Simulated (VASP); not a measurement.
Here is a VASP 6.6.1 calculation.

Contents of POSCAR:

```
Al3Cu
1.0
    3.8891206689      0.1701490293      0.0000000000
    0.1701490293      3.8891206689      0.0000000000
    0.0000000000      0.0000000000      3.8891206689
Al Cu
3 1
Direct
    0.0000000000      0.5000000000      0.5000000000
    0.5000000000      0.0000000000      0.5000000000
    0.5000000000      0.5000000000      0.0000000000
    0.0000000000      0.0000000000      0.0000000000
```

The input INCAR.step1:

```
SYSTEM = Al3Cu
ALGO = Normal
EDIFF = 1E-4
ENCUT = 520
GGA = PE
ISMEAR = 0
LASPH = .True.
LCHARG = .False.
LREAL = .False.
LWAVE = .True.
NBANDS = 18
NELM = 80
PREC = Accurate
SIGMA = 0.15
```

INCAR.step2

```
SYSTEM = Al3Cu
ALGO = Normal
EDIFF = 1E-7
ENCUT = 520
ISIF = 2
ISMEAR = 0
ISTART = 1
LASPH = .True.
LCHARG = .False.
LMIXTAU = .True.
LREAL = .False.
LWAVE = .False.
METAGGA = R2SCAN
NBANDS = 18
NELM = 80
PREC = Accurate
SIGMA = 0.15
```

File KPOINTS:

```
k-points
0
Gamma
  12 12 12
  0 0 0
```

Potentials or basis: VASP PAW PBE potentials, release 64 (Al, Cu).

Launch:

```bash
$ cat potpaw_PBE.64/Al/POTCAR potpaw_PBE.64/Cu/POTCAR > POTCAR
$ cp INCAR.step1 INCAR
$ mpirun -np 1 vasp_std > vasp.out
$ cp INCAR.step2 INCAR
$ mpirun -np 1 vasp_std > vasp.out
```

(1) Predict the pressure.

(2) What does it give for the band gap on the k mesh?

Answers

(1) 0.7 GPa.

(2) zero (bands 10 and 11 overlap by 4.47 eV).

Caveat: the cell differs from its parent crystal (strain +0.0875 x Voigt [0, 0, 0, 0, 0, 1]); the PAW data sets were made with another functional, which shifts forces and pressure a little.

The r2SCAN single point behind this (4 atoms in its input) took 21 min (wall time) on one MPI rank of Intel Xeon 8259CL. The host was shared, so the time is rough.
